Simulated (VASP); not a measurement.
# Sn (Fd-3m) in VASP: notebook

Runs on Sn. Level: r2SCAN. Tasks: single point.

Program: VASP 6.6.1. These are calculated values, not measurements. Logs are shortened: lines on timing, memory, paths and dates and some standing lists are left out, and cuts for length are marked.

### Step 1. The cell of the first run

The structure is cubic, space group Fd-3m (No. 227). Conventional cell: a = 6.568 Å, b = 6.568 Å, c = 6.568 Å, α = 90.00°, β = 90.00°, γ = 90.00°. Within 3.7 Å of Sn (site symmetry -43m) lie 4 Sn at 2.84 Å.

This isn't the form of Sn at room conditions, which is tetragonal (white tin).

### Step 2. Single point, r2SCAN

Input file POSCAR:

```
Sn
1.0
    0.0000000000      3.2840539893      3.2840539893
    3.2840539893      0.0000000000      3.2840539893
    3.2840539893      3.2840539893      0.0000000000
Sn
2
Direct
    0.5000000000      0.5000000000      0.5000000000
    0.7500000000      0.7500000000      0.7500000000
```

Input file INCAR.step1:

```
SYSTEM = Sn
PREC = Accurate
ENCUT = 520
ISMEAR = 1
SIGMA = 0.3
LREAL = .FALSE.
LASPH = .TRUE.
NELM = 80
NBANDS = 21
GGA = PE
ALGO = Normal
EDIFF = 1E-4
LWAVE = .TRUE.
LCHARG = .FALSE.
```

Input file INCAR.step2:

```
SYSTEM = Sn
PREC = Accurate
ENCUT = 520
EDIFF = 1E-6
ISMEAR = 1
SIGMA = 0.3
LREAL = .FALSE.
LASPH = .TRUE.
NELM = 80
ALGO = Normal
ISIF = 2
LWAVE = .FALSE.
LCHARG = .TRUE.
METAGGA = R2SCAN
LMIXTAU = .TRUE.
LELF = .TRUE.
LVHAR = .TRUE.
NBANDS = 21
ISTART = 1
```

Input file KPOINTS:

```
regular mesh
0
G
  8 8 8
  0 0 0
```

Potentials or basis: VASP PAW PBE potentials, release 64 (Sn_d).

Command:

```
cat potpaw_PBE.64/Sn_d/POTCAR > POTCAR
cp INCAR.step1 INCAR
mpirun -np 1 vasp_std > vasp.out
cp INCAR.step2 INCAR
mpirun -np 1 vasp_std > vasp.out
```

OUTCAR:

```text
SYSTEM = Sn
   PREC = Accurate
   ENCUT = 520
   EDIFF = 1E-6
   ISMEAR = 1
   LREAL = .FALSE.
   LASPH = .TRUE.
   NELM = 80
   ISIF = 2
   METAGGA = R2SCAN
   ISTART = 1

 ion  position               nearest neighbor table
   1  0.500  0.500  0.500-   2 2.84   2 2.84   2 2.84   2 2.84
   2  0.750  0.750  0.750-   1 2.84   1 2.84   1 2.84   1 2.84

  LATTYP: Found a face centered cubic cell.
 ALAT       =     6.5681079786

  Lattice vectors:

 A1 = (   0.0000000000,   3.2840539893,   3.2840539893)
 A2 = (   3.2840539893,   0.0000000000,   3.2840539893)
 A3 = (   3.2840539893,   3.2840539893,   0.0000000000)

Analysis of symmetry for initial positions (statically):
=====================================================================
 Subroutine PRICEL returns:
 Original cell was already a primitive cell.

 Routine SETGRP: Setting up the symmetry group for a
 face centered cubic supercell.

 Subroutine GETGRP returns: Found 48 space group operations
 (whereof 24 operations were pure point group operations)
 out of a pool of 48 trial point group operations.

The static configuration has the point symmetry T_d .
 The point group associated with its full space group is O_h .

Analysis of symmetry for dynamics (positions and initial velocities):
=====================================================================
 Subroutine PRICEL returns:
 Original cell was already a primitive cell.

 Routine SETGRP: Setting up the symmetry group for a
 face centered cubic supercell.

 Subroutine GETGRP returns: Found 48 space group operations
 (whereof 24 operations were pure point group operations)
 out of a pool of 48 trial point group operations.

The dynamic configuration has the point symmetry T_d .
 The point group associated with its full space group is O_h .

 Subroutine INISYM returns: Found 48 space group operations
 (whereof 24 operations are pure point group operations),
 and found     1 'primitive' translations

----------------------------------------------------------------------------------------

                                     Primitive cell

  volume of cell :      70.8371

  direct lattice vectors                    reciprocal lattice vectors
     0.000000000  3.284053989  3.284053989    -0.152250847  0.152250847  0.152250847
     3.284053989  0.000000000  3.284053989     0.152250847 -0.152250847  0.152250847
     3.284053989  3.284053989  0.000000000     0.152250847  0.152250847 -0.152250847

  length of vectors
[... 75 lines left out ...]
   ICHARG =      0    charge: 1-file 2-atom 10-const
   ISPIN  =      1    spin polarized calculation?
   LNONCOLLINEAR =      F non collinear calculations
   LSORBIT =      F    spin-orbit coupling
   LASPH  =      T    aspherical Exc in radial PAW
   ENCUT  =  520.0 eV  38.22 Ry    6.18 a.u.   8.64  8.64  8.64*2*pi/ulx,y,z
   NELM   =     80;   NELMIN=  2; NELMDL=  0     # of ELM steps
   EDIFF  = 0.1E-05   stopping-criterion for ELM
   LREAL  =      F    real-space projection
   EDIFFG = 0.1E-04   stopping-criterion for IOM
   NSW    =      0    number of steps for IOM
   IBRION =     -1    ionic relax: 0-MD 1-quasi-New 2-CG
   NFREE  =      0    steps in history (QN), initial steepest desc. (CG)
   ISIF   =      2    stress and relaxation
   ISYM   =      2    0-nonsym 1-usesym 2-fastsym
   POTIM  = 0.5000    time-step for ionic-motion
   TEBEG  =    0.0;   TEEND  =   0.0 temperature during run
   PSTRESS=    0.0 pullay stress
   NELECT =      28.0000    total number of electrons
   NUPDOWN=      -1.0000    fix difference up-down
   EMIN   =  10.00;   EMAX   =-10.00  energy-range for DOS
   EFERMI =   0.00;   METHOD = LEGACY
   ISMEAR =     1;   SIGMA  =   0.30  broadening in eV -4-tet -1-fermi 0-gaus
   EFERMI_NEDOS =   21; number of points for ismear=-14 and -15
   IALGO  =     38    algorithm
   IMIX   =      4    mixing-type and parameters
     AMIX     =   0.40;   BMIX     =  1.00
     AMIX_MAG =   1.60;   BMIX_MAG =  1.00
  volume/ion in A,a.u.               =      35.42       239.02
  Fermi-wavevector in a.u.,A,eV,Ry     =   1.201454  2.270419 19.639904  1.443492
  Thomas-Fermi vector in A             =   2.337263
   LORBIT       =      0    0 simple, 1 ext, 2 COOP (PROOUT), +10 PAW based schemes
   METAGGA = R2SCAN    functional components
   LHFCALC =     F    Hartree Fock is set to
   AEXX    =    0.0000 exact exchange contribution
   IVDW    =     0    specifies the selected vdW correction
   LEPSILON=     F    determine dielectric tensor
   LRPA    =     F    only Hartree local field effects (RPA)
 non-spin polarized calculation
 Methfessel and Paxton  Order N= 1 SIGMA  =   0.30
  energy-cutoff  :      520.00
  volume of cell :       70.84
 maximum number of plane-waves:      1924
   NGX = 17   NGY = 17   NGZ = 17

 number of electron      27.9999984 magnetization

 Free energy of the ion-electron system (eV)
  ---------------------------------------------------
  ext. energy  EPLUGINS =         0.00000000
  ---------------------------------------------------
  free energy    TOTEN  =       -49.48717481 eV

  energy without entropy =      -49.48808348  energy(sigma->0) =      -49.48747770

 E-fermi :   5.1514     XC(G=0):  -9.4213

 val. band max:        4.9235765483   @ k =   0.1250   0.0000   0.0000
 cond. band min:       5.2065450698   @ k =   0.0000   0.0000   0.0000
 fundamental gap:      0.2829685215
 Fermi energy:         5.1513794535

 k-point     1 :       0.0000    0.0000    0.0000
  band No.  band energies     occupation
      1     -17.1318      2.00000
      2     -17.1318      2.00000
      3     -17.1318      2.00000
      4     -17.0702      2.00000
      5     -17.0702      2.00000
      6     -16.7757      2.00000
[... 565 lines left out ...]
     20      14.1313      0.00000
     21      14.5985      0.00000

 [... further k-points ...]
[... 5 lines left out ...]
  --------------------------------------------------------------------------------------
  -------------------------------------------------------------------------------------
  Total       -0.0243432     -0.0243432     -0.0243432     -0.0000000      0.0000000     -0.0000000
  in kB       -0.5505878     -0.5505878     -0.5505878     -0.0000000      0.0000000     -0.0000000
  external PRESSURE =      -0.5505878 kB  Pullay stress =       0.0000000 kB

 VOLUME and BASIS-vectors are now :
 -----------------------------------------------------------------------------
  energy-cutoff  :      520.00
  volume of cell :       70.84
      direct lattice vectors                 reciprocal lattice vectors
     0.000000000  3.284053989  3.284053989    -0.152250847  0.152250847  0.152250847
     3.284053989  0.000000000  3.284053989     0.152250847 -0.152250847  0.152250847
     3.284053989  3.284053989  0.000000000     0.152250847  0.152250847 -0.152250847

 POSITION                                       TOTAL-FORCE (eV/Angst)
 -----------------------------------------------------------------------------------
      3.28405      3.28405      3.28405        -0.000000     -0.000000     -0.000000
      4.92608      4.92608      4.92608         0.000000      0.000000      0.000000
 -----------------------------------------------------------------------------------
    total drift:                                0.000000      0.000000      0.000000

  FREE ENERGIE OF THE ION-ELECTRON SYSTEM (eV)
  ---------------------------------------------------
  free  energy   TOTEN  =       -49.4871748142 eV

  energy  without entropy=      -49.4880834828  energy(sigma->0) =      -49.48747770
```

OSZICAR.step1:

```text
N       E                     dE             d eps       ncg     rms          rms(c)
DAV:   1     0.231578173636E+03    0.23158E+03   -0.14910E+04  1253   0.189E+03
DAV:   2     0.181224531100E+02   -0.21346E+03   -0.20862E+03  1238   0.460E+02
DAV:   3    -0.689543798505E+01   -0.25018E+02   -0.24900E+02  1438   0.142E+02
DAV:   4    -0.769647574842E+01   -0.80104E+00   -0.80077E+00  1383   0.287E+01
DAV:   5    -0.772393781244E+01   -0.27462E-01   -0.27462E-01  1802   0.516E+00    0.305E+00
DAV:   6    -0.768660566888E+01    0.37332E-01   -0.25206E-02  1665   0.199E+00    0.179E+00
DAV:   7    -0.766912370206E+01    0.17482E-01   -0.41793E-02  1313   0.213E+00    0.159E-01
DAV:   8    -0.767089094779E+01   -0.17672E-02   -0.56373E-03  1378   0.841E-01    0.492E-02
DAV:   9    -0.767129984589E+01   -0.40890E-03   -0.52013E-04  1076   0.160E-01    0.122E-02
DAV:  10    -0.767131850379E+01   -0.18658E-04   -0.40377E-05  1114   0.537E-02
   1 F= -.76713185E+01 E0= -.76708096E+01  d E =-.152685E-02
```

It took 2.2 min on 1 thread of Intel Xeon Platinum 8259CL at 2.50GHz (Skylake/Cascade Lake), shared host; peak memory 0.22 GiB.

Results:

- Free energy: -49.4872 eV
- Pressure: -0.1 GPa
- Band gap on the k mesh: zero (filled and empty bands touch)

Caveat: the PAW data sets were made with another functional, which shifts forces and pressure a little; spin-orbit coupling is left out, which moves the levels of the heavy elements.

### Step 3. Single point, r2SCAN

POSCAR is that of step 2.

Input file INCAR.step1:

```
SYSTEM = Sn
PREC = Accurate
ENCUT = 520
ISMEAR = 1
SIGMA = 0.6
LREAL = .False.
LASPH = .True.
NELM = 80
NBANDS = 21
GGA = PE
ALGO = Normal
EDIFF = 1E-4
LWAVE = .True.
LCHARG = .False.
```

Input file INCAR.step2:

```
SYSTEM = Sn
PREC = Accurate
ENCUT = 520
EDIFF = 1E-7
ISMEAR = 1
SIGMA = 0.6
LREAL = .False.
LASPH = .True.
NELM = 80
ALGO = Normal
ISIF = 2
LWAVE = .False.
LCHARG = .True.
METAGGA = R2SCAN
LMIXTAU = .True.
LELF = .True.
LVHAR = .True.
NBANDS = 21
ISTART = 1
```

Input file KPOINTS:

```
regular mesh
0
Gamma
  8 8 8
  0 0 0
```

Potentials or basis: VASP PAW PBE potentials, release 64 (Sn_d).

Command:

```
cat potpaw_PBE.64/Sn_d/POTCAR > POTCAR
cp INCAR.step1 INCAR
mpirun -np 1 vasp_std > vasp.out
cp INCAR.step2 INCAR
mpirun -np 1 vasp_std > vasp.out
```

Run time: 2.3 min. Hardware: 1 thread of Intel Xeon Platinum 8259CL at 2.50GHz (Skylake/Cascade Lake), shared host; peak memory 0.22 GiB.

It converged, with:

* Free energy: -49.4843 eV
* Pressure: 0.0 GPa
* Band gap on the k mesh: zero (filled and empty bands touch)

Levels at points of the mesh, in eV from the Fermi level:
```csv
k point,band 12,band 13,band 14,band 15,band 16,band 17
"(0.00, 0.00, 0.00)",-0.60,0.02,0.02,0.02,2.24,2.24
"(0.50, 0.00, 0.00)",-6.44,-1.19,-1.19,0.08,3.37,3.37
"(0.50, 0.50, 0.00)",-7.71,-2.54,-2.54,0.98,0.98,7.94
```

Caveat: so wide a smearing shifts energies and pressures; the PAW data sets were made with another functional, which shifts forces and pressure a little; spin-orbit coupling is left out, which moves the levels of the heavy elements.

### Step 4. Single point, r2SCAN

POSCAR is that of step 3.

Input file INCAR.step1:

```
  ALGO = Normal
  EDIFF = 1E-4
  ENCUT = 520
  GGA = PE
  ISMEAR = -1
  LASPH = T
  LCHARG = F
  LREAL = F
  LWAVE = T
  NBANDS = 21
  NELM = 60
  PREC = Accurate
  SIGMA = 0.1
```

Input file INCAR.step2:

```
  ALGO = Normal
  EDIFF = 1E-7
  ENCUT = 520
  ISIF = 2
  ISMEAR = -1
  ISTART = 1
  LASPH = T
  LCHARG = F
  LMIXTAU = T
  LREAL = F
  LWAVE = F
  METAGGA = R2SCAN
  NBANDS = 21
  NELM = 60
  PREC = Accurate
  SIGMA = 0.1
```

Input file KPOINTS:

```
k-points
0
Gamma
  9 9 9
```

Command:

```
cat potpaw_PBE.64/Sn_d/POTCAR > POTCAR
cp INCAR.step1 INCAR
mpirun -np 1 vasp_std > vasp.out
cp INCAR.step2 INCAR
mpirun -np 1 vasp_std > vasp.out
```

Run time: 2.8 min. Hardware: 1 thread of Intel Xeon Platinum 8259CL at 2.50GHz (Skylake/Cascade Lake), shared host; peak memory 0.23 GiB.

It converged, with:

* Free energy: -49.4939 eV
* Pressure: 0.0 GPa
* Band gap on the k mesh: zero (filled and empty bands touch)

Levels at points of the mesh, in eV from the Fermi level:
```csv
k point,band 10,band 11,band 12,band 13,band 14,band 15,band 16,band 17,band 18,band 19
"(0.00, 0.00, 0.00)",-21.96,-10.88,-0.62,0.01,0.01,0.01,2.23,2.23,2.23,5.37
```

Caveat: the PAW data sets were made with another functional, which shifts forces and pressure a little; spin-orbit coupling is left out, which moves the levels of the heavy elements.

### Step 5. Overview

```csv
k mesh,smearing,gap on the mesh (eV),pressure (GPa)
8 × 8 × 8,methfessel-paxton 0.3 eV,none,-0.1
8 × 8 × 8,methfessel-paxton 0.6 eV,none,0.0
9 × 9 × 9,fermi-dirac 0.1 eV,none,0.0
```

Alike in all rows: task single point; level r2SCAN; potentials or basis VASP PAW PBE potentials, release 64 (Sn_d); no spin polarisation; cell as given; cutoff (eV) 520.

Caveats: the PAW data sets were made with another functional, which shifts forces and pressure a little; spin-orbit coupling is left out, which moves the levels of the heavy elements; so wide a smearing shifts energies and pressures (at least some runs).

Total energies depend on the potentials used, so only differences within one code and one set of settings carry meaning.

The gap in the log of VASP goes by the Fermi energy; the results here count the filled bands.